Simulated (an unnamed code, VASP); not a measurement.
## One calculation of SnTeSe, two programs

```
Sn Se Te
1.0
     3.93462    0.00000    0.00000
    -1.96731    3.40748    0.00000
     0.00000    0.00000   24.34654
Sn Se Te
1 1 1
Direct
  0.00000 0.00000 0.52529
  0.33333 0.66667 0.46098
  0.66667 0.33333 0.60159
```

Alike in both runs: task single point; functional PBE; dispersion D3(BJ); k mesh 9 × 9 × 1; occupations gaussian, width 0.1 eV; no spin polarisation.

```csv
,VASP,unnamed code
version,VASP 6.6.1,unnamed code
potentials or method,"VASP PAW PBE potentials, release 64 (Sn_d, Se, Te), cutoff 400 eV","scalar-relativistic, plane waves, PAW"
valence electrons in the cell,26,46
```

```tsv
	VASP	unnamed code	unnamed code less VASP
gap on the k mesh at the Fermi level (eV)	none	none	-
rms of the force components (eV/Å)	0.041	0.038	-0.0027
```

Atom by atom the forces differ by 0.006 eV/Å (rms over components). A gap of «none» marks a metal or a gap that the smearing closes. VASP's potentials hold 26 valence electrons a cell and the unnamed code's 46, so a difference there can come from the potentials and not from the codes.

Spin-orbit coupling is off throughout.

Run times:

|  | VASP | unnamed code |
| --- | --- | --- |
| wall time | not given | 6.4 s |
| run on | 1 core | 1 thread |
| processor | Intel Xeon Platinum 8559C (Emerald Rapids) | Intel Xeon Platinum 8488C (Sapphire Rapids) |
| launch command | `mpirun -np 1 vasp_std > vasp.out` | `dft run input.yaml --threads 1 --pin off --max-ram 3072MiB --backend cpu --events-out ev --progress --plain --runs-dir out` |

Each run was timed once on a host shared with other jobs, which can slow it. A time includes anything else that the run computed. The unnamed code was a development build. These times show the scale of the cost.
